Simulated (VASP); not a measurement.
Here is a VASP 6.6.1 calculation.

The input POSCAR:

```
Ga2AsP
1.0
    1.9697736728      1.1372493561      6.4030052246
   -1.9697736728      1.1372493561      6.4030052246
    0.0000000000     -2.2744987222      6.4030052246
Ga P As
2 1 1
Direct
    0.9976865832      0.9976865832      0.9976865832
    0.5023991703      0.5023991703      0.5023991703
    0.6250857308      0.6250857308      0.6250857308
    0.1248284340      0.1248284340      0.1248284340
```

The input INCAR.step1:

```
  PREC = Accurate
  ENCUT = 550
  ISMEAR = 0
  SIGMA = 0.01
  LREAL = False
  LASPH = True
  NELM = 120
  NBANDS = 26
  GGA = PE
  ALGO = Normal
  EDIFF = 1E-5
  LWAVE = True
  LCHARG = False
  GGA_COMPAT = False
```

File INCAR.step2:

```
  PREC = Accurate
  ENCUT = 550
  EDIFF = 1E-6
  ISMEAR = 0
  SIGMA = 0.01
  LREAL = False
  LASPH = True
  NELM = 120
  ALGO = Normal
  ISIF = 2
  LWAVE = False
  LCHARG = True
  METAGGA = R2SCAN
  LMIXTAU = True
  LELF = True
  LVHAR = True
  NBANDS = 26
  ISTART = 1
  GGA_COMPAT = False
```

Contents of KPOINTS:

```
Automatic mesh
0
Gamma
  4 4 4
```

Potentials or basis: VASP PAW PBE potentials, release 64 (Ga_d, P, As).

The run is started by

```sh
$ cat potpaw_PBE.64/Ga_d/POTCAR potpaw_PBE.64/P/POTCAR potpaw_PBE.64/As/POTCAR > POTCAR
$ cp INCAR.step1 INCAR
$ mpirun -np 1 vasp_std > vasp.out
$ cp INCAR.step2 INCAR
$ mpirun -np 1 vasp_std > vasp.out
```

Q: What does it give for the band gap on the k mesh?

A: 1.42 eV.

Q: What does it give for the pressure?

A: 0.0 GPa.

Forces in eV/Å, atoms in the order of the input:
```
Ga   0.000  0.000 -0.053
Ga   0.000  0.000 -0.013
P    0.000  0.000  0.018
As   0.000  0.000  0.047
```

Caveat: the k points lie up to 0.47 Å⁻¹ apart; the PAW data sets were made with another functional, which shifts forces and pressure a little. A k mesh can miss the band edges.

The r2SCAN single point behind this (4 atoms in its input) needed 9.2 min on one MPI rank of Intel Xeon 8481C. The host was shared, so the time is rough.
